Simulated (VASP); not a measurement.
# HfH3Cl (Pm-3m) in VASP: further runs, part 2 of 2

VASP 6.6.1.

### 5 Single point, PBE

This run uses another cell than the first one, of 11.48 Å³/atom, 1.085 times its volume.

Input file INCAR:

```
PREC = Accurate
ENCUT = 500
EDIFF = 1E-6
ISMEAR = 0
SIGMA = 0.15
LREAL = False
LASPH = True
NELM = 120
ALGO = Normal
ISIF = 2
LWAVE = False
LCHARG = False
GGA = PE
NBANDS = 18
GGA_COMPAT = False
```

Input file KPOINTS:

```
regular mesh
0
Gamma
  3 3 3
```

Input file POSCAR:

```
HfH3Cl
1.0
    3.8579790543      0.0000000000      0.0000000000
    0.0000000000      3.8579790543      0.0000000000
    0.0000000000      0.0000000000      3.8579790543
Hf H Cl
1 3 1
Direct
    0.0000000000      0.0000000000      0.0000000000
    0.5000000000      0.0000000000      0.0000000000
    0.0000000000      0.5000000000      0.0000000000
    0.0000000000      0.0000000000      0.5000000000
    0.5000000000      0.5000000000      0.5000000000
```

Potentials or basis: VASP PAW PBE potentials, release 64 (Hf_pv, H, Cl).

Started as:

```
$ cat potpaw_PBE.64/Hf_pv/POTCAR potpaw_PBE.64/H/POTCAR potpaw_PBE.64/Cl/POTCAR > POTCAR
$ mpirun -np 1 vasp_std > vasp.out
```

OUTCAR:

```text
PREC = Accurate
   ENCUT = 500
   EDIFF = 1E-6
   ISMEAR = 0
   LREAL = False
   LASPH = True
   NELM = 120
   ISIF = 2
   GGA = PE

 ion  position               nearest neighbor table
   1  0.000  0.000  0.000-   2 1.93   3 1.93   4 1.93   4 1.93   3 1.93   2 1.93
   2  0.500  0.000  0.000-   1 1.93   1 1.93
   3  0.000  0.500  0.000-   1 1.93   1 1.93
   4  0.000  0.000  0.500-   1 1.93   1 1.93
   5  0.500  0.500  0.500-

  LATTYP: Found a simple cubic cell.
 ALAT       =     3.8579790543

  Lattice vectors:

 A1 = (   3.8579790543,   0.0000000000,   0.0000000000)
 A2 = (   0.0000000000,   3.8579790543,   0.0000000000)
 A3 = (   0.0000000000,   0.0000000000,   3.8579790543)

Analysis of symmetry for initial positions (statically):
=====================================================================
 Subroutine PRICEL returns:
 Original cell was already a primitive cell.

 Routine SETGRP: Setting up the symmetry group for a
[... 151 lines left out ...]
  energy without entropy =      -23.06626407  energy(sigma->0) =      -23.06626407

 E-fermi :   2.2786     XC(G=0):  -9.9325

 val. band max:        1.5875546375   @ k =   0.3333   0.3333   0.0000
 cond. band min:       4.3930956272   @ k =   0.3333   0.3333   0.0000
 fundamental gap:      2.8055409897
 Fermi energy:         2.2786418635

 k-point     1 :       0.0000    0.0000    0.0000
  band No.  band energies     occupation
      1     -28.7733      2.00000
      2     -28.7733      2.00000
      3     -28.7733      2.00000
      4     -12.2234      2.00000
      5      -3.0094      2.00000
      6      -1.9148      2.00000
[... 61 lines left out ...]
      5      -2.3311      2.00000
      6      -1.4560      2.00000
[... 10 lines left out ...]
     17      13.9296      0.00000
     18      13.9296      0.00000

------------------------ aborting loop because EDIFF is reached ----------------------------------------

  FORCE on cell =-STRESS in cart. coord.  units (eV):
  Direction    XX          YY          ZZ          XY          YZ          ZX
  --------------------------------------------------------------------------------------
  -------------------------------------------------------------------------------------
  Total       -0.1665846     -0.1665846     -0.1665846      0.0000000      0.0000000     -0.0000000
  in kB       -4.6479960     -4.6479960     -4.6479960      0.0000000      0.0000000     -0.0000000
  external PRESSURE =      -4.6479960 kB  Pullay stress =       0.0000000 kB

 VOLUME and BASIS-vectors are now :
 -----------------------------------------------------------------------------
  energy-cutoff  :      500.00
  volume of cell :       57.42
      direct lattice vectors                 reciprocal lattice vectors
     3.857979054  0.000000000  0.000000000     0.259203066  0.000000000  0.000000000
     0.000000000  3.857979054  0.000000000     0.000000000  0.259203066  0.000000000
     0.000000000  0.000000000  3.857979054     0.000000000  0.000000000  0.259203066

 POSITION                                       TOTAL-FORCE (eV/Angst)
 -----------------------------------------------------------------------------------
      0.00000      0.00000      0.00000         0.000000      0.000000      0.000000
      1.92899      0.00000      0.00000         0.000000      0.000000      0.000000
      0.00000      1.92899      0.00000         0.000000      0.000000      0.000000
      0.00000      0.00000      1.92899         0.000000      0.000000      0.000000
      1.92899      1.92899      1.92899         0.000000      0.000000      0.000000
 -----------------------------------------------------------------------------------
    total drift:                               -0.000000      0.000000      0.000000

  FREE ENERGIE OF THE ION-ELECTRON SYSTEM (eV)
  ---------------------------------------------------
  free  energy   TOTEN  =       -23.0662640665 eV

  energy  without entropy=      -23.0662640665  energy(sigma->0) =      -23.06626407
```

stdout:

```text
POSCAR found type information on POSCAR HfH Cl
 POSCAR found :  3 types and       5 ions
 scaLAPACK will be used
 LDA part: xc-table for (Slater+PW92), standard interpolation
 POSCAR, INCAR and KPOINTS ok, starting setup
 FFT: planning ... GRIDC
 FFT: planning ... GRID_SOFT
 FFT: planning ... GRID
 WAVECAR not read
 entering main loop
```

Run time: 7.5 s. Hardware: 1 thread of Intel Xeon Platinum 8559C (Emerald Rapids), shared host; peak memory 0.15 GiB.

What came out:

```yaml
Free_energy: -23.0663 eV
Pressure: -0.5 GPa
Band_gap_on_the_k_mesh: 2.81 eV, direct
```

Caveat: the k points lie up to 0.54 Å⁻¹ apart; spin-orbit coupling is left out, which moves the levels of the heavy elements.

### 6 Single point, PBE

This run uses another cell than the first one, of 11.52 Å³/atom, 1.089 times its volume.

Input file INCAR:

```
ALGO = Normal
EDIFF = 1E-6
ENCUT = 500
GGA = PE
GGA_COMPAT = False
ISIF = 2
ISMEAR = 0
LASPH = True
LCHARG = False
LREAL = False
LWAVE = False
NBANDS = 18
NELM = 120
PREC = Accurate
SIGMA = 0.15
```

Input file KPOINTS:

```
k-points
0
Gamma
  3 3 3
```

POSCAR, as its differences from that of step 5:

```diff
@@ -2,5 +2,5 @@
 1.0
-    3.8579790543      0.0000000000      0.0000000000
-    0.0000000000      3.8579790543      0.0000000000
-    0.0000000000      0.0000000000      3.8579790543
+    3.8624451565      0.0000000000      0.0000000000
+    0.0000000000      3.8624451565      0.0000000000
+    0.0000000000      0.0000000000      3.8624451565
 Hf H Cl
```

Potentials or basis: VASP PAW PBE potentials, release 64 (Hf_pv, H, Cl).

Started as:

```
$ cat potpaw_PBE.64/Hf_pv/POTCAR potpaw_PBE.64/H/POTCAR potpaw_PBE.64/Cl/POTCAR > POTCAR
$ mpirun -np 1 vasp_std > vasp.out
```

Run time: 6 s. Hardware: 1 thread of Intel Xeon Platinum 8559C (Emerald Rapids), shared host; peak memory 0.15 GiB.

Results (log left out):

```
Free energy            : -23.0662 eV
Pressure               : -0.7 GPa
Band gap on the k mesh : 2.80 eV, direct
```

Levels at points of the mesh, in eV from the valence-band top:
```
           k point  band 6  band 7  band 8  band 9  band 10  band 11  band 12  band 13  band 14  band 15
(0.00, 0.00, 0.00)   -3.49   -3.49   -1.47   -1.47    -1.47     3.86     3.86     3.86    10.49    10.49
```

Caveat: the k points lie up to 0.54 Å⁻¹ apart; spin-orbit coupling is left out, which moves the levels of the heavy elements.

### 7 Overview

| cell | gap on the mesh (eV) | pressure (GPa) |
| --- | --- | --- |
| a = 3.754 Å, 5 atoms | none | -0.4 |
| a = 3.864 Å, 5 atoms | 2.80 | -0.8 |
| a = 3.761 Å, 5 atoms | none | -0.7 |
| a = 3.858 Å, 5 atoms | 2.81 | -0.5 |
| a = 3.862 Å, 5 atoms | 2.80 | -0.7 |

Alike in all rows: task single point; level PBE; potentials or basis VASP PAW PBE potentials, release 64 (Hf_pv, H, Cl); no spin polarisation; k mesh 3 × 3 × 3; cutoff (eV) 500; smearing gaussian 0.15 eV.

Caveats: all runs use coarse meshes; spin-orbit coupling is left out, which moves the levels of the heavy elements.

Absolute energies hang on the potentials; compare differences alone.
